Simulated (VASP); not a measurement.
Runs of VASP 6.6.1 on Sr2V. The structure is that of space group Fm-3m (No. 225), or close to it. The cells are those of the table. The cell was generated, and may not be a known phase.

```tsv
task	cell	k mesh	cutoff (eV)	gap on the mesh (eV)	pressure (GPa)	moment (μB)
single point	a = 5.688 Å, angles 60.0°, 3 atoms	10 × 10 × 10	520	none	0.1	(a)
single point	a = 5.067 Å, angles 60.0°, 3 atoms	4 × 4 × 4	520	none	9.9	4.69
relaxation of cell and atoms	relaxed from a = 5.067 Å, angles 60.0°, 3 atoms	4 × 4 × 4	600	none	0.0	5.05
single point	a = 5.684 Å, angles 60.0°, 3 atoms	4 × 4 × 4	520	none	0.1	5.05
```

Alike in all rows: level PBE; potentials or basis VASP PAW PBE potentials, release 64 (Sr_sv, V_sv); spin collinear, ferromagnetic start; smearing gaussian 0.1 eV.

Problem. Fill in the values left out.

Solution. (a) 4.97.

Caveats: some runs use coarse meshes; the highest band is partly filled, so the run has too few bands (at least some runs).

A k mesh can miss the band edges, and the runs leave out spin-orbit coupling on Sr.

A gap of «none» marks levels without a gap at the run's occupations.

Wall time of the runs with 3 atoms in the input: PBE single point (3 runs), 1.8 to 6.8 min each; PBE cell relaxation, 9.7 min. They ran on one MPI rank of AMD EPYC 7R13 (Zen 3). Launch command: `mpirun -np 1 vasp_std > vasp.out`. Each time covers all that its run computed. The hosts were shared with other jobs, which can slow a run.
